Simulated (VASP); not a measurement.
# SbPt (Fm-3m) in VASP: settings compared, part 2 of 2

VASP 6.6.1. Earlier steps stand in the parts before.

**3. Single point, PBE**

INCAR

```
SYSTEM = SbPt
PREC = Accurate
ENCUT = 500
EDIFF = 1E-6
ISMEAR = -5
SIGMA = 0.1
LREAL = .False.
LASPH = .True.
NELM = 120
ALGO = Normal
ISIF = 2
LWAVE = .False.
LCHARG = .False.
GGA = PE
NBANDS = 14
GGA_COMPAT = .False.
```

KPOINTS

```
regular mesh
0
Gamma
  12 12 12
  0 0 0
```

POSCAR

```
SbPt
1.0
    0.0000000000      2.7746615681      2.7746615681
    2.7746615681      0.0000000000      2.7746615681
    2.7746615681      2.7746615681      0.0000000000
Pt Sb
1 1
Direct
    0.5000000000      0.5000000000      0.5000000000
    0.0000000000      0.0000000000      0.0000000000
```

Potentials or basis: VASP PAW PBE potentials, release 64 (Pt, Sb).

On the command line:

```
$ cat potpaw_PBE.64/Pt/POTCAR potpaw_PBE.64/Sb/POTCAR > POTCAR
$ mpirun -np 1 vasp_std > vasp.out
```

OUTCAR:

```text
SYSTEM = SbPt
   PREC = Accurate
   ENCUT = 500
   EDIFF = 1E-6
   ISMEAR = -5
   LREAL = .False.
   LASPH = .True.
   NELM = 120
   ISIF = 2
   GGA = PE

 ion  position               nearest neighbor table
   1  0.500  0.500  0.500-   2 2.77   2 2.77   2 2.77   2 2.77   2 2.77   2 2.77
   2  0.000  0.000  0.000-   1 2.77   1 2.77   1 2.77   1 2.77   1 2.77   1 2.77

  LATTYP: Found a face centered cubic cell.
 ALAT       =     5.5493231362

  Lattice vectors:

 A1 = (   0.0000000000,   2.7746615681,   2.7746615681)
 A2 = (   2.7746615681,   0.0000000000,   2.7746615681)
 A3 = (   2.7746615681,   2.7746615681,   0.0000000000)

Analysis of symmetry for initial positions (statically):
=====================================================================
 Subroutine PRICEL returns:
 Original cell was already a primitive cell.

 Routine SETGRP: Setting up the symmetry group for a
 face centered cubic supercell.

 Subroutine GETGRP returns: Found 48 space group operations
 (whereof 48 operations were pure point group operations)
 out of a pool of 48 trial point group operations.

The static configuration has the point symmetry O_h .

Analysis of symmetry for dynamics (positions and initial velocities):
=====================================================================
 Subroutine PRICEL returns:
 Original cell was already a primitive cell.

 Routine SETGRP: Setting up the symmetry group for a
 face centered cubic supercell.

 Subroutine GETGRP returns: Found 48 space group operations
 (whereof 48 operations were pure point group operations)
 out of a pool of 48 trial point group operations.

The dynamic configuration has the point symmetry O_h .

 Subroutine INISYM returns: Found 48 space group operations
 (whereof 48 operations are pure point group operations),
 and found     1 'primitive' translations

----------------------------------------------------------------------------------------

[... 123 lines left out ...]
   LEPSILON=     F    determine dielectric tensor
   LRPA    =     F    only Hartree local field effects (RPA)
 non-spin polarized calculation
 Fermi weights with tetrahedron method with Bloechl corrections
  energy-cutoff  :      500.00
  volume of cell :       42.72
 maximum number of plane-waves:      1106
 NGX is ok and might be reduce to    30
   NGX = 15   NGY = 15   NGZ = 15

 number of electron      15.0000000 magnetization

 Free energy of the ion-electron system (eV)
  ---------------------------------------------------
  ext. energy  EPLUGINS =         0.00000000
  ---------------------------------------------------
  free energy    TOTEN  =       -10.81082188 eV

  energy without entropy =      -10.81082188  energy(sigma->0) =      -10.81082188

 E-fermi :   8.9995     XC(G=0): -11.2354

 val. band max:        9.0233418349   @ k =  -0.3333   0.3333   0.1667
 cond. band min:       8.9747243655   @ k =   0.5000   0.3333   0.0000
 fundamental gap:     -0.0486174694
 Fermi energy:         8.9994565833

 k-point     1 :       0.0000    0.0000    0.0000
  band No.  band energies     occupation
      1      -3.1107      2.00000
      2       5.7956      2.00000
      3       5.7956      2.00000
      4       5.7956      2.00000
      5       5.8538      2.00000
      6       5.8538      2.00000
      7      10.2420      0.00000
      8      10.2420      0.00000
      9      10.2420      0.00000
     10      13.5452      0.00000
     11      17.0261      0.00000
     12      19.3890      0.00000
     13      19.3890      0.00000
     14      19.3890      0.00000
[... 377 lines left out ...]
      1      -0.5205      2.00000
      2       2.5936      2.00000
      3       4.5065      2.00000
      4       4.5197      2.00000
      5       6.5043      2.00000
      6       6.5361      2.00000
      7       6.9138      2.00000
      8      10.3592     -0.04738
      9      12.0333      0.00000
     10      13.4595      0.00000
     11      16.2257      0.00000
     12      16.5904      0.00000
     13      19.1045      0.00000
     14      20.9547      0.00000

 [... further k-points ...]

------------------------ aborting loop because EDIFF is reached ----------------------------------------

  FORCE on cell =-STRESS in cart. coord.  units (eV):
  Direction    XX          YY          ZZ          XY          YZ          ZX
  --------------------------------------------------------------------------------------
  -------------------------------------------------------------------------------------
  Total       -0.0919585     -0.0919585     -0.0919585      0.0000000     -0.0000000     -0.0000000
  in kB       -3.4485974     -3.4485974     -3.4485974      0.0000000     -0.0000000     -0.0000000
  external PRESSURE =      -3.4485974 kB  Pullay stress =       0.0000000 kB

 VOLUME and BASIS-vectors are now :
 -----------------------------------------------------------------------------
  energy-cutoff  :      500.00
  volume of cell :       42.72
      direct lattice vectors                 reciprocal lattice vectors
     0.000000000  2.774661568  2.774661568    -0.180202157  0.180202157  0.180202157
     2.774661568  0.000000000  2.774661568     0.180202157 -0.180202157  0.180202157
     2.774661568  2.774661568  0.000000000     0.180202157  0.180202157 -0.180202157

 POSITION                                       TOTAL-FORCE (eV/Angst)
 -----------------------------------------------------------------------------------
      2.77466      2.77466      2.77466         0.000000      0.000000      0.000000
      0.00000      0.00000      0.00000         0.000000      0.000000     -0.000000
 -----------------------------------------------------------------------------------
    total drift:                                0.000000     -0.000000      0.000000

  FREE ENERGIE OF THE ION-ELECTRON SYSTEM (eV)
  ---------------------------------------------------
  free  energy   TOTEN  =       -10.8108218808 eV

  energy  without entropy=      -10.8108218808  energy(sigma->0) =      -10.81082188
```

Wall time 64 s (1 thread of Intel Xeon 8259CL, shared host); peak memory 0.2 GiB.

Results:

* Free energy: -10.8108 eV
* Pressure: -0.3 GPa
* Band gap on the k mesh: zero (an odd number of electrons rules out a gap without spin polarisation)

Caveat: spin-orbit coupling is left out, which moves the levels of the heavy elements; an odd number of electrons without spin polarisation forces a metal; a magnetic or distorted state may lie lower; tetrahedron occupations give inexact forces and stress in metals.

**4. Single point, PBEsol**

INCAR

```
  PREC = Accurate
  ENCUT = 500
  EDIFF = 1E-6
  ISMEAR = 0
  SIGMA = 0.05
  LREAL = F
  LASPH = T
  NELM = 120
  ALGO = Normal
  ISIF = 2
  LWAVE = F
  LCHARG = F
  GGA = PS
  NBANDS = 14
  GGA_COMPAT = F
```

KPOINTS

```
Automatic mesh
0
Gamma
  12 12 12
```

POSCAR is that of step 3.

On the command line:

```
$ cat potpaw_PBE.64/Pt/POTCAR potpaw_PBE.64/Sb/POTCAR > POTCAR
$ mpirun -np 1 vasp_std > vasp.out
```

It took 60 s on 1 thread of Intel Xeon 8259CL, shared host; peak memory 0.2 GiB.

The run converged. Its results:

```
Free energy            : -12.0526 eV
Pressure               : -5.5 GPa
Band gap on the k mesh : zero (an odd number of electrons rules out a gap without spin polarisation)
```

Levels at points of the mesh, in eV from the Fermi level:
```
           k point  band 5  band 6  band 7  band 8  band 9  band 10
(0.00, 0.00, 0.00)   -3.13   -3.13    1.26    1.26    1.26     4.52
(0.50, 0.00, 0.00)   -2.46   -2.46   -2.02    4.15    4.58     4.58
(0.50, 0.50, 0.00)   -2.14   -2.14   -1.57   -1.42   -1.42     0.94
```

Caveat: the cell stands under tension; the PAW data sets were made with another functional, which shifts forces and pressure a little; spin-orbit coupling is left out, which moves the levels of the heavy elements; an odd number of electrons without spin polarisation forces a metal; a magnetic or distorted state may lie lower.

**5. Single point, LDA**

INCAR

```
SYSTEM = SbPt
  ALGO = Normal
  EDIFF = 1E-6
  ENCUT = 500
  GGA = CA
  GGA_COMPAT = .False.
  ISIF = 2
  ISMEAR = 0
  LASPH = .True.
  LCHARG = .False.
  LREAL = .False.
  LWAVE = .False.
  NBANDS = 14
  NELM = 120
  PREC = Accurate
  SIGMA = 0.05
```

KPOINTS

```
k-points
0
Gamma
  12 12 12
  0 0 0
```

POSCAR is that of step 4.

Potentials or basis: VASP PAW LDA potentials, release 64 (Pt, Sb).

On the command line:

```
$ cat potpaw_LDA.64/Pt/POTCAR potpaw_LDA.64/Sb/POTCAR > POTCAR
$ mpirun -np 1 vasp_std > vasp.out
```

Run time: 64 s. Hardware: 1 thread of Intel Xeon 8259CL, shared host; peak memory 0.18 GiB.

The run converged. Its results:

* Free energy: -12.8224 eV
* Pressure: -7.7 GPa
* Band gap on the k mesh: zero (an odd number of electrons rules out a gap without spin polarisation)

Levels at points of the mesh, in eV from the Fermi level:
```csv
k point,band 3,band 4,band 5,band 6,band 7,band 8,band 9,band 10,band 11,band 12
"(0.00, 0.00, 0.00)",-3.17,-3.17,-3.14,-3.14,1.22,1.22,1.22,4.48,8.03,10.30
"(0.50, 0.00, 0.00)",-4.61,-4.61,-2.46,-2.46,-2.02,4.17,4.55,4.55,5.61,5.61
"(0.50, 0.50, 0.00)",-3.88,-2.77,-2.14,-2.14,-1.56,-1.41,-1.41,0.92,7.30,13.24
```

Caveat: the cell stands under tension; spin-orbit coupling is left out, which moves the levels of the heavy elements; an odd number of electrons without spin polarisation forces a metal; a magnetic or distorted state may lie lower.

**6. Single point, PBE (21.79 Å³/atom)**

This run uses another cell than the first one, of 21.79 Å³/atom.

INCAR

```
ALGO = Normal
EDIFF = 1E-6
ENCUT = 500
GGA = PE
GGA_COMPAT = F
ISIF = 2
ISMEAR = 0
LASPH = T
LCHARG = T
LELF = T
LREAL = F
LVHAR = T
LWAVE = F
NBANDS = 14
NELM = 120
PREC = Accurate
SIGMA = 0.05
```

KPOINTS

```
k-points
0
Gamma
  12 12 12
```

POSCAR

```
SbPt
1.0
    0.0000000000      2.7930373458      2.7930373458
    2.7930373458      0.0000000000      2.7930373458
    2.7930373458      2.7930373458      0.0000000000
Pt Sb
1 1
Direct
    0.5000000000      0.5000000000      0.5000000000
    0.0000000000      0.0000000000      0.0000000000
```

Potentials or basis: VASP PAW PBE potentials, release 64 (Pt, Sb).

On the command line:

```
$ cat potpaw_PBE.64/Pt/POTCAR potpaw_PBE.64/Sb/POTCAR > POTCAR
$ mpirun -np 1 vasp_std > vasp.out
```

Wall time 76 s (1 thread of Intel Xeon 8259CL, shared host); peak memory 0.2 GiB.

Results (log left out):

```yaml
Free_energy: -10.8028 eV
Pressure: -2.6 GPa
Band_gap_on_the_k_mesh: zero (an odd number of electrons rules out a gap without spin polarisation)
```

Levels at points of the mesh, in eV from the Fermi level:
```
           k point  band 4  band 5  band 6  band 7  band 8  band 9  band 10  band 11
(0.00, 0.00, 0.00)   -3.10   -3.06   -3.06    1.23    1.23    1.23     4.33     8.09
(0.50, 0.00, 0.00)   -4.48   -2.41   -2.41   -1.99    4.17    4.45     4.45     5.59
(0.50, 0.50, 0.00)   -2.70   -2.11   -2.11   -1.54   -1.37   -1.37     0.85     7.24
```

Caveat: spin-orbit coupling is left out, which moves the levels of the heavy elements; an odd number of electrons without spin polarisation forces a metal; a magnetic or distorted state may lie lower.

**7. The runs side by side**

```tsv
level	potentials or basis	cell	smearing	gap on the mesh (eV)	pressure (GPa)
PBE	VASP PAW PBE potentials, release 64 (Pt, Sb)	a = 3.924 Å, angles 60.0°, 2 atoms	tetrahedron	none	-0.3
PBEsol	VASP PAW PBE potentials, release 64 (Pt, Sb)	a = 3.924 Å, angles 60.0°, 2 atoms	gaussian 0.05 eV	none	-5.5
LDA	VASP PAW LDA potentials, release 64 (Pt, Sb)	a = 3.924 Å, angles 60.0°, 2 atoms	gaussian 0.05 eV	none	-7.7
PBE	VASP PAW PBE potentials, release 64 (Pt, Sb)	a = 3.950 Å, angles 60.0°, 2 atoms	gaussian 0.05 eV	none	-2.6
```

Alike in all rows: task single point; no spin polarisation; k mesh 12 × 12 × 12; cutoff (eV) 500.

Caveats: spin-orbit coupling is left out, which moves the levels of the heavy elements; an odd number of electrons without spin polarisation forces a metal; a magnetic or distorted state may lie lower; the cell stands under tension (at least some runs); tetrahedron occupations give inexact forces and stress in metals (at least some runs); the PAW data sets were made with another functional, which shifts forces and pressure a little (at least some runs).

Total energies depend on the potentials used, so only differences within one code and one set of settings carry meaning.

The gap in the log of VASP goes by the Fermi energy; the results here count the filled bands.